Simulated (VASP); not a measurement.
Here is a VASP 6.6.1 calculation.

Contents of INCAR:

```
PREC = Accurate ; ENCUT = 500
EDIFF = 1E-6 ; ISMEAR = -1
SIGMA = 0.1 ; LREAL = False
LASPH = True ; NELM = 200
ALGO = Normal ; ISIF = 2
LWAVE = False ; LCHARG = False
MAGMOM = 0 0 0 ; LORBIT = 11
LSORBIT = True ; GGA_COMPAT = False
LORBMOM = True ; LMAXMIX = 4
GGA = PS ; NBANDS = 24
```

The input KPOINTS:

```
Automatic mesh
0
Gamma
  13 13 13
```

The input POSCAR:

```
Nb
1.0
   -1.6353030344      1.6353030344      1.6353030344
    1.6353030344     -1.6353030344      1.6353030344
    1.6353030344      1.6353030344     -1.6353030344
Nb
1
Direct
    0.0000000000      0.0000000000      0.0000000000
```

Potentials or basis: VASP PAW PBE potentials, release 64 (Nb_sv).

The run is started by

```console
$ cat potpaw_PBE.64/Nb_sv/POTCAR > POTCAR
$ mpirun -np 1 vasp_ncl > vasp.out
```

(1) What does it give for the pressure?

(2) What does it give for the net moment?

Results:

(1) -0.4 GPa.

(2) 0.00 μB per cell.

Caveat: the PAW data sets were made with another functional, which shifts forces and pressure a little.

Timing: the PBEsol single point with spin-orbit coupling behind this took 84 s of wall time on one MPI rank of Intel Xeon 8481C. The host was shared with other jobs.
